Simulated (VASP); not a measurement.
# BeZn2Te3 in VASP: notebook, part 2 of 3

VASP 6.6.1. The steps go on from the part before.

**3. Single point, PBE**

The input, INCAR:

```
ALGO = Normal
EDIFF = 1E-6
ENCUT = 520
GGA = PE
ISIF = 2
ISMEAR = 0
LASPH = T
LCHARG = T
LELF = T
LREAL = F
LVHAR = T
LWAVE = F
NBANDS = 56
NELM = 100
PREC = Accurate
SIGMA = 0.2
```

The input, KPOINTS:

```
k-points
0
Gamma
  3 3 3
```

The input, POSCAR:

```
BeZn2Te3
1.0
    6.3470804023     -3.6677397186      0.0000000000
    6.3470804023      3.6677397186      0.0000000000
    0.0000000000      0.0000000000      6.9624913530
Be Zn Te
2 4 6
Direct
    0.1597105031      0.8402894969     -0.0017269299
    0.8402894969      0.1597105031      0.4982730701
    0.5057704524      0.1675701565      0.0013347655
    0.8324298435      0.4942295476      0.0013347655
    0.1675701565      0.5057704524      0.5013347655
    0.4942295476      0.8324298435      0.5013347655
    0.8527924260      0.1472075740      0.8551764274
    0.1656465070      0.5205965030      0.8844404858
    0.4794034970      0.8343534930      0.8844404858
    0.1472075740      0.8527924260      0.3551764274
    0.5205965030      0.1656465070      0.3844404858
    0.8343534930      0.4794034970      0.3844404858
```

Potentials or basis: VASP PAW PBE potentials, release 64 (Be, Zn, Te).

On the command line:

```sh
> cat potpaw_PBE.64/Be/POTCAR potpaw_PBE.64/Zn/POTCAR potpaw_PBE.64/Te/POTCAR > POTCAR
> mpirun -np 1 vasp_std > vasp.out
```

OUTCAR:

```text
EDIFF = 1E-6
   ENCUT = 520
   GGA = PE
   ISIF = 2
   ISMEAR = 0
   LASPH = T
   LREAL = F
   NELM = 100
   PREC = Accurate

 ion  position               nearest neighbor table
   1  0.160  0.840  0.998-   8 2.45   9 2.45   7 2.46  10 2.49
   2  0.840  0.160  0.498-  11 2.45  12 2.45  10 2.46   7 2.49
   3  0.506  0.168  0.001-  11 2.67   8 2.67   9 2.67   7 2.67
   4  0.832  0.494  0.001-  12 2.67   9 2.67   8 2.67   7 2.67
   5  0.168  0.506  0.501-   8 2.67  11 2.67  12 2.67  10 2.67
   6  0.494  0.832  0.501-   9 2.67  12 2.67  11 2.67  10 2.67
[... 687 lines left out ...]
 VOLUME and BASIS-vectors are now :
 -----------------------------------------------------------------------------
  energy-cutoff  :      520.00
  volume of cell :      324.17
      direct lattice vectors                 reciprocal lattice vectors
     6.347080402 -3.667739719  0.000000000     0.078776377 -0.136323741  0.000000000
     6.347080402  3.667739719  0.000000000     0.078776377  0.136323741  0.000000000
     0.000000000  0.000000000  6.962491353     0.000000000  0.000000000  0.143626749

 POSITION                                       TOTAL-FORCE (eV/Angst)
 -----------------------------------------------------------------------------------
      6.34708      2.49619      6.95047        -0.000000      0.010109     -0.000154
      6.34708     -2.49619      3.46922        -0.000000     -0.010109     -0.000154
      4.27375     -1.24043      0.00929         0.006450     -0.003203      0.002713
      8.42041     -1.24043      0.00929        -0.006450     -0.003203      0.002713
      4.27375      1.24043      3.49054         0.006450      0.003203      0.002713
      8.42041      1.24043      3.49054        -0.006450      0.003203      0.002713
      6.34708     -2.58790      5.95416        -0.000000     -0.008430      0.009004
      4.35564      1.30186      6.15791         0.001386      0.001043     -0.007138
      8.33852      1.30186      6.15791        -0.001386      0.001043     -0.007138
      6.34708      2.58790      2.47291        -0.000000      0.008430      0.009004
      4.35564     -1.30186      2.67666         0.001386     -0.001043     -0.007138
      8.33852     -1.30186      2.67666        -0.001386     -0.001043     -0.007138
 -----------------------------------------------------------------------------------
    total drift:                               -0.000000     -0.000000      0.004298

  FREE ENERGIE OF THE ION-ELECTRON SYSTEM (eV)
  ---------------------------------------------------
  free  energy   TOTEN  =       -35.8400887830 eV

  energy  without entropy=      -35.8400887829  energy(sigma->0) =      -35.84008878
```

OSZICAR:

```text
N       E                     dE             d eps       ncg     rms          rms(c)
DAV:   1     0.583160448433E+03    0.58316E+03   -0.36187E+04   896   0.154E+03
DAV:   2     0.329278352809E+02   -0.55023E+03   -0.52916E+03   904   0.347E+02
DAV:   3    -0.344184504777E+02   -0.67346E+02   -0.66386E+02  1048   0.122E+02
DAV:   4    -0.370223480258E+02   -0.26039E+01   -0.25964E+01  1072   0.224E+01
DAV:   5    -0.370835442075E+02   -0.61196E-01   -0.61186E-01  1128   0.329E+00    0.104E+01
DAV:   6    -0.358823005368E+02    0.12012E+01   -0.33303E+00  1152   0.293E+01    0.747E+00
DAV:   7    -0.358337740069E+02    0.48527E-01   -0.16298E+00  1080   0.558E+00    0.324E+00
DAV:   8    -0.358376768780E+02   -0.39029E-02   -0.69496E-02  1024   0.162E+00    0.108E+00
DAV:   9    -0.358395844290E+02   -0.19076E-02   -0.14548E-02  1184   0.115E+00    0.311E-01
DAV:  10    -0.358398044971E+02   -0.22007E-03   -0.44900E-03  1128   0.573E-01    0.107E-01
DAV:  11    -0.358400377317E+02   -0.23323E-03   -0.10976E-03  1024   0.188E-01    0.553E-02
DAV:  12    -0.358400391541E+02   -0.14224E-05   -0.83970E-05  1232   0.491E-02    0.315E-02
DAV:  13    -0.358400881248E+02   -0.48971E-04   -0.10900E-04  1008   0.781E-02    0.128E-02
DAV:  14    -0.358400881050E+02    0.19807E-07   -0.21453E-05  1096   0.479E-02    0.621E-03
DAV:  15    -0.358400887830E+02   -0.67796E-06   -0.44630E-06   896   0.907E-03
   1 F= -.35840089E+02 E0= -.35840089E+02  d E =-.663490E-10
```

It took 3.6 min on 1 thread of Intel Xeon 8481C, shared host; peak memory 0.48 GiB.

What came out:

```yaml
Free_energy: -35.8401 eV
Pressure: 0.1 GPa
Largest_force: 0.012 eV/Å
Band_gap_on_the_k_mesh: 1.74 eV
```

Forces on the atoms (eV/Å):
```
Be   0.000  0.010  0.000
Be   0.000 -0.010  0.000
Zn   0.006 -0.003  0.003
Zn  -0.006 -0.003  0.003
Zn   0.006  0.003  0.003
Zn  -0.006  0.003  0.003
Te   0.000 -0.008  0.009
Te   0.001  0.001 -0.007
Te  -0.001  0.001 -0.007
Te   0.000  0.008  0.009
Te   0.001 -0.001 -0.007
Te  -0.001 -0.001 -0.007
```

Levels at points of the mesh, in eV from the valence-band top:
| k point | band 41 | band 42 | band 43 | band 44 | band 45 | band 46 | band 47 | band 48 |
| --- | --- | --- | --- | --- | --- | --- | --- | --- |
| (0.00, 0.00, 0.00) | -0.94 | -0.14 | -0.01 | 0.00 | 1.74 | 1.81 | 2.85 | 2.87 |

Caveat: spin-orbit coupling is left out, which moves the levels of the heavy elements. A k mesh can miss the band edges.

**4. Single point, PBE**

The input, INCAR:

```
PREC = Accurate ; ENCUT = 520
EDIFF = 1E-6 ; ISMEAR = 0
SIGMA = 0.1 ; LREAL = False
LASPH = True ; NELM = 60
ALGO = Normal ; ISIF = 2
LWAVE = False ; LCHARG = False
GGA = PE ; NBANDS = 56
```

The input, KPOINTS:

```
regular mesh
0
Gamma
  2 2 2
```

The input, POSCAR:

```
BeZn2Te3
1.0
    0.0000512069      0.0002597729     -6.9524404760
    6.3472599436     -3.6728876001      0.0000202397
   -6.3458150552     -3.6703299490      0.0001331746
Be Zn Te
2 4 6
Direct
    0.9975809109      0.8395364050      0.8396026949
    0.4976062473      0.1605788057      0.1603630055
    0.0015329425      0.1669496391      0.4938561558
    0.0018944515      0.4932076179      0.1671361962
    0.5018498585      0.5065579034      0.8326748326
    0.5015860470      0.8331396317      0.5063517324
    0.8546825333      0.1476773299      0.1479475002
    0.8847351869      0.5186769586      0.8338620993
    0.8845463469      0.8334280970      0.5186151560
    0.3547376847      0.8523345305      0.8521564700
    0.3845124396      0.1664850840      0.4812775479
    0.3847353510      0.4814279971      0.1661566092
```

Potentials or basis: VASP PAW PBE potentials, release 64 (Be, Zn, Te).

On the command line:

```sh
> cat potpaw_PBE.64/Be/POTCAR potpaw_PBE.64/Zn/POTCAR potpaw_PBE.64/Te/POTCAR > POTCAR
> mpirun -np 1 vasp_std > vasp.out
```

OUTCAR:

```text
PREC = Accurate
   ENCUT = 520
   EDIFF = 1E-6
   ISMEAR = 0
   LREAL = False
   LASPH = True
   NELM = 60
   ISIF = 2
   GGA = PE

 ion  position               nearest neighbor table
   1  0.998  0.840  0.840-   9 2.46   8 2.46   7 2.47  10 2.48
   2  0.498  0.161  0.160-  11 2.46  12 2.46  10 2.47   7 2.48
   3  0.002  0.167  0.494-  11 2.66   8 2.67   9 2.67   7 2.67
   4  0.002  0.493  0.167-  12 2.66   9 2.67   8 2.67   7 2.67
   5  0.502  0.507  0.833-   8 2.66  11 2.67  12 2.67  10 2.67
[... 688 lines left out ...]

 VOLUME and BASIS-vectors are now :
 -----------------------------------------------------------------------------
  energy-cutoff  :      520.00
  volume of cell :      324.01
      direct lattice vectors                 reciprocal lattice vectors
     0.000051207  0.000259773 -6.952440476    -0.000001280 -0.000003005 -0.143834385
     6.347259944 -3.672887600  0.000020240     0.078755679 -0.136164590 -0.000004508
    -6.345815055 -3.670329949  0.000133175    -0.078810559 -0.136195594 -0.000005669

 POSITION                                       TOTAL-FORCE (eV/Angst)
 -----------------------------------------------------------------------------------
      0.00084     -6.16488     -6.93549        -0.001614     -0.003743      0.000135
      0.00163     -1.17824     -3.45955        -0.000463      0.003129      0.001909
     -2.07425     -2.42580     -0.01059         0.002748      0.000256     -0.006048
      2.06990     -2.42494     -0.01314         0.002170     -0.002755     -0.001332
     -2.06872     -4.91659     -3.48896        -0.001352     -0.000967     -0.002483
      2.07497     -4.91838     -3.48716        -0.001402      0.001798     -0.005070
     -0.00146     -1.08520     -5.94211         0.002172      0.000189     -0.000306
     -1.99931     -4.96536     -6.15095         0.000517      0.000477      0.003868
      1.99899     -4.96435     -6.14967         0.001402     -0.002361      0.001934
      0.00238     -6.25813     -2.46616        -0.000592      0.001990      0.002783
     -1.99735     -2.37783     -2.67323        -0.001568      0.001819      0.002312
      2.00137     -2.37798     -2.67482        -0.002017      0.000169      0.002298
 -----------------------------------------------------------------------------------
    total drift:                                0.000045     -0.000008     -0.004159

  FREE ENERGIE OF THE ION-ELECTRON SYSTEM (eV)
  ---------------------------------------------------
  free  energy   TOTEN  =       -35.7398001008 eV

  energy  without entropy=      -35.7398001008  energy(sigma->0) =      -35.73980010
```

OSZICAR:

```text
N       E                     dE             d eps       ncg     rms          rms(c)
DAV:   1     0.579983606867E+03    0.57998E+03   -0.36169E+04   896   0.153E+03
DAV:   2     0.346870420459E+02   -0.54530E+03   -0.52547E+03   896   0.349E+02
DAV:   3    -0.341535916384E+02   -0.68841E+02   -0.67692E+02  1016   0.122E+02
DAV:   4    -0.369024709778E+02   -0.27489E+01   -0.27395E+01  1072   0.225E+01
DAV:   5    -0.369665638181E+02   -0.64093E-01   -0.64079E-01  1136   0.337E+00    0.103E+01
DAV:   6    -0.357836262521E+02    0.11829E+01   -0.33511E+00  1168   0.292E+01    0.740E+00
DAV:   7    -0.357331277955E+02    0.50498E-01   -0.15733E+00  1096   0.552E+00    0.324E+00
DAV:   8    -0.357374278710E+02   -0.43001E-02   -0.65902E-02  1016   0.161E+00    0.106E+00
DAV:   9    -0.357392976608E+02   -0.18698E-02   -0.15146E-02  1152   0.122E+00    0.297E-01
DAV:  10    -0.357395141239E+02   -0.21646E-03   -0.47331E-03  1144   0.792E-01    0.108E-01
DAV:  11    -0.357397414202E+02   -0.22730E-03   -0.11550E-03  1008   0.414E-01    0.475E-02
DAV:  12    -0.357397443548E+02   -0.29346E-05   -0.16541E-04  1176   0.133E-01    0.338E-02
DAV:  13    -0.357397815466E+02   -0.37192E-04   -0.71556E-05  1000   0.470E-02    0.146E-02
DAV:  14    -0.357397995935E+02   -0.18047E-04   -0.33300E-05   984   0.496E-02    0.544E-03
DAV:  15    -0.357398001008E+02   -0.50732E-06   -0.26154E-06   784   0.252E-02
   1 F= -.35739800E+02 E0= -.35739800E+02  d E =-.203399E-10
```

stdout:

```text
POSCAR found type information on POSCAR BeZnTe
 POSCAR found :  3 types and      12 ions
 scaLAPACK will be used
 LDA part: xc-table for (Slater+PW92), standard interpolation
 POSCAR, INCAR and KPOINTS ok, starting setup
 FFT: planning ... GRIDC
 FFT: planning ... GRID_SOFT
 FFT: planning ... GRID
 WAVECAR not read
 entering main loop
```

It took 3.5 min on 1 thread of Intel Xeon 8481C, shared host; peak memory 0.49 GiB.

Results:

```
Free energy            : -35.7398 eV
Pressure               : 0.1 GPa
Largest force          : 0.007 eV/Å
Band gap on the k mesh : 1.73 eV
```

Forces on the atoms (eV/Å):
```
Be  -0.002 -0.004  0.000
Be   0.000  0.003  0.002
Zn   0.003  0.000 -0.006
Zn   0.002 -0.003 -0.001
Zn  -0.001 -0.001 -0.002
Zn  -0.001  0.002 -0.005
Te   0.002  0.000  0.000
Te   0.001  0.000  0.004
Te   0.001 -0.002  0.002
Te  -0.001  0.002  0.003
Te  -0.002  0.002  0.002
Te  -0.002  0.000  0.002
```

Levels at points of the mesh, in eV from the valence-band top:
| k point | band 42 | band 43 | band 44 | band 45 | band 46 | band 47 |
| --- | --- | --- | --- | --- | --- | --- |
| (0.00, 0.00, 0.00) | -0.13 | -0.02 | 0.00 | 1.73 | 1.82 | 2.85 |
| (0.50, 0.00, 0.00) | -0.55 | -0.53 | -0.53 | 2.22 | 2.22 | 2.87 |
| (0.00, 0.50, 0.00) | -0.96 | -0.91 | -0.82 | 1.99 | 2.77 | 3.26 |
| (0.50, 0.50, 0.00) | -1.46 | -1.39 | -1.39 | 2.10 | 2.10 | 3.24 |
| (0.00, 0.00, 0.50) | -0.96 | -0.91 | -0.82 | 2.00 | 2.77 | 3.26 |
| (0.50, 0.00, 0.50) | -1.47 | -1.39 | -1.39 | 2.10 | 2.10 | 3.24 |
| (0.00, 0.50, 0.50) | -0.94 | -0.86 | -0.76 | 1.99 | 2.68 | 3.34 |
| (0.50, 0.50, 0.50) | -1.48 | -1.36 | -1.36 | 2.19 | 2.19 | 3.19 |

Caveat: the k points lie up to 0.49 Å⁻¹ apart; spin-orbit coupling is left out, which moves the levels of the heavy elements. A k mesh can miss the band edges.

(Part 2 of 3 ends here.)
